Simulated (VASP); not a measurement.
## RuSe: single point with PBE

Crystal: RuSe.

```
CELL_PARAMETERS angstrom
2.68505 -0.08388 0.02667
-0.08388 2.87745 -0.09721
0.02667 -0.09721 2.77093
ATOMIC_POSITIONS crystal
Ru 0.13434 0.45749 0.10133
Se 0.67335 0.94623 0.61186
```

```
Program                : VASP 6.6.1
Task                   : single point
Functional             : PBE
Potentials or basis    : VASP PAW PBE potentials, release 64 (Ru_pv, Se)
Cutoff                 : 500 eV
k mesh                 : 3 × 3 × 3
Occupations            : fermi-dirac, width 0.15 eV
Spin                   : no spin polarisation
Dipole correction      : no
Further INCAR settings : ALGO = Normal; EDIFF = 1e-06; NBANDS = 17
```

```yaml
Pressure: 143.9 GPa
Largest_force: 1.601 eV/Å
Band_gap_on_the_k_mesh: zero (band 10 reaches 17.07 eV, above the bottom of band 11 at 16.07 eV)
```

Forces on the atoms (eV/Å):
```
Ru   1.565  0.118  0.319
Se  -1.565 -0.118 -0.319
```

Stress tensor (GPa, compression positive):
```
162.06  16.42  -0.83
 16.42 126.99  23.42
 -0.83  23.42 142.73
```

Levels at points of the mesh, in eV from the Fermi level:
```
           k point  band 7  band 8  band 9  band 10  band 11  band 12  band 13  band 14
(0.00, 0.00, 0.00)   -3.31   -2.37   -2.03    -1.57    -1.14    -0.76     7.35     9.42
```

Run time: 2.9 s on 1 thread of Intel(R) Xeon(R) 6975P-C (Granite Rapids), on a shared host, peak memory 0.13 GiB.

Caveat: the k points lie up to 0.78 Å⁻¹ apart; forces of over 1 eV/Å act on the atoms, so gaps and moduli don't describe the material at rest.
